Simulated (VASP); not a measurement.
The system is Ge2Sb2Te5.

```xyz
9
Lattice="4.2941 0.0000 0.0000 -2.1470 3.7188 0.0000 0.0000 0.0000 17.1013" Properties=species:S:1:pos:R:3 pbc="T T T"
Te    2.1470    1.2396    7.1807
Te    0.0000    2.4792    9.9206
Te    0.0000    2.4792    3.4466
Te    2.1470    1.2396   13.6547
Te    0.0000    0.0000    0.0000
Sb    0.0000    0.0000    5.4736
Sb    0.0000    0.0000   11.6278
Ge    2.1470    1.2396    1.7596
Ge    0.0000    2.4792   15.3417
```

```yaml
Program: VASP 6.6.1
Task: relaxation of cell and atoms
Functional: PBEsol
Dispersion: D4
Potentials_or_basis: VASP PAW PBE potentials, release 64 (Te, Sb, Ge_d)
Cutoff: 600 eV
k_mesh: 7 × 7 × 2
Occupations: fermi-dirac, width 0.05 eV
Spin: no spin polarisation
```

At the start: pressure -3.1 GPa; volume 30.34 Å³/atom.

Task: How do energy, volume and symmetry change on relaxing?

Result: Over 21 steps the energy falls by 25.6 meV/atom and the volume is 28.10 Å³/atom (-7.4 %); space group P-3m1 (No. 164, to 0.1 Å) before and after.

Step by step:
```
step  energy change (eV)  largest force (eV/Å)  pressure (GPa)  volume (Å³)
   1              0.0000                0.1025           -3.14       273.09
   2             -0.1781                0.5301            1.25       250.23
   3             -0.1979                0.3786            0.06       255.10
   4             -0.1979                0.3678           -0.02       255.45
   5             -0.2151                0.2137            0.02       254.35
   6             -0.2216                0.1476            0.07       253.25
   7             -0.2217                0.1498            0.09       253.14
   8             -0.2259                0.0951           -0.18       253.60
   9             -0.2277                0.0629           -0.29       253.98
  10             -0.2270                0.0674           -0.61       254.74
  11             -0.2281                0.0532           -0.22       254.21
  12             -0.2298                0.0424            0.13       252.37
  13             -0.2301                0.0278            0.04       252.78
  14             -0.2301                0.0295            0.00       252.87
  15             -0.2301                0.0278            0.04       252.83
  16             -0.2303                0.0145            0.02       252.80
  17             -0.2303                0.0124            0.02       252.79
  18             -0.2303                0.0121            0.01       252.77
  19             -0.2303                0.0119            0.02       252.79
  20             -0.2303                0.0042           -0.06       252.95
  21             -0.2303                0.0040            0.00       252.88
```

Final structure:
```yaml
crystal:
  lattice:
    - [4.18910, 0.00000, 0.00000]
    - [-2.09455, 3.62787, 0.00000]
    - [0.00000, 0.00000, 16.63938]
  atoms:
    - { symbol: Te, position: [0.66667, 0.33333, 0.42288] }
    - { symbol: Te, position: [0.33333, 0.66667, 0.57712] }
    - { symbol: Te, position: [0.33333, 0.66667, 0.19927] }
    - { symbol: Te, position: [0.66667, 0.33333, 0.80073] }
    - { symbol: Te, position: [0.00000, 0.00000, 0.00000] }
    - { symbol: Sb, position: [0.00000, 0.00000, 0.31882] }
    - { symbol: Sb, position: [0.00000, 0.00000, 0.68118] }
    - { symbol: Ge, position: [0.66667, 0.33333, 0.10073] }
    - { symbol: Ge, position: [0.33333, 0.66667, 0.89927] }
```

Caveat: the PAW data sets were made with another functional, which shifts forces and pressure a little.

Timing: the PBEsol+D4 cell relaxation behind this (9 atoms in its input) took 33 min (wall time) on one MPI rank of Intel Xeon 6975P-C (Granite Rapids). Command: `mpirun -np 1 vasp_std > vasp.out`. The host was shared with other jobs.
